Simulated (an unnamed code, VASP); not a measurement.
One calculation of ZrSi2, two programs

```
CELL_PARAMETERS angstrom
1.84852 -7.39923 0.00000
1.84852 7.39923 0.00000
0.00000 0.00000 3.68552
ATOMIC_POSITIONS crystal
Zr 0.60535 0.39465 0.25000
Zr 0.39465 0.60535 0.75000
Si 0.94700 0.05300 0.25000
Si 0.05300 0.94700 0.75000
Si 0.24998 0.75002 0.25000
Si 0.75002 0.24998 0.75000
```

Change from the starting cell: species swapped into the YbBi2 type (Cmcm, No. 63).

Alike in both runs: functional PBE; k mesh 8 × 8 × 8; occupations gaussian, width 0.1 eV; no spin polarisation.

The unnamed code relaxed the structure, and its values are those at the end. VASP's run is a single point on that final structure, the one shown.

|  | VASP | unnamed code |
| --- | --- | --- |
| version | VASP 6.6.1 | unnamed code |
| potentials or method | VASP PAW PBE potentials, release 64 (Zr_sv, Si) | scalar-relativistic, plane waves, PAW |
| plane-wave cutoff (eV) | 520 | 420 |
| valence electrons in the cell | 40 | 40 |

|  | VASP | unnamed code | unnamed code less VASP |
| --- | --- | --- | --- |
| gap on the k mesh at the Fermi level (eV) | none | none | - |
| pressure (GPa) | 0.0 | 0.0 | -0.02 |
| rms of the force components (eV/Å) | 0.003 | 0.000 | -0.0030 |

A gap of «none» marks a metal or a gap that the smearing closes.

Cost of the runs:

|  | unnamed code | VASP |
| --- | --- | --- |
| wall time | 76 s | not given |
| run on | 1 thread | 1 core |
| processor | Arm Neoverse V2 | AMD EPYC 7R13 (Zen 3) |
| launch command | `dft run input.yaml --threads 1 --pin off --max-ram 2560MiB --backend cpu --events-out ev --progress --plain --runs-dir out` | `mpirun -np 1 vasp_std > vasp.out` |

Each time is that of a single run on a host shared with other jobs, which can slow it. The unnamed code's time covers its whole relaxation, of 6 steps. The unnamed code was a development build.
